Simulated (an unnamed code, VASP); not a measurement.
**SiGe: VASP beside the unnamed code**

```
Si Ge
1.0
     3.86949    0.00000    0.00000
    -1.93475    3.35108    0.00000
     0.00000    0.00000    6.39475
Si Ge
2 2
Cartesian
  1.9347 1.1170 5.5922
  0.0000 2.2341 2.3949
  1.9347 1.1170 3.2005
  0.0000 2.2341 0.0032
```

Alike in both runs: functional LDA; k mesh 12 × 12 × 6; occupations gaussian, width 0.02 eV; no spin polarisation.

The unnamed code relaxed the structure, and its values are those at the end. VASP's run is a single point on that final structure, the one shown.

|  | VASP | unnamed code |
| --- | --- | --- |
| version | VASP 6.6.1 | unnamed code |
| potentials or method | VASP PAW LDA potentials, release 64 (Si, Ge_d), cutoff 520 eV | scalar-relativistic, plane waves, PAW |
| valence electrons in the cell | 36 | 36 |

```tsv
	VASP	unnamed code	unnamed code less VASP
gap on the k mesh at the Fermi level (eV)	0.32	0.32	0.000
least direct gap on the mesh (eV)	0.44	0.43	-0.013
pressure (GPa)	0.1	0.0	-0.09
```

LDA's correlation is that of Perdew and Zunger in VASP and of Perdew and Wang (1992) in the unnamed code.

How long it took:

- unnamed code: 113 s of wall time on 1 thread of an Arm Neoverse N1, started by `dft run input.yaml --threads 1 --pin off --max-ram 2048MiB --backend cpu --events-out ev --progress --plain --runs-dir out`.

Each time is that of a single run on a host shared with other jobs, which can slow it. The unnamed code's time covers its whole relaxation, of 4 steps. The unnamed code was a development build. These times show the scale of the cost.
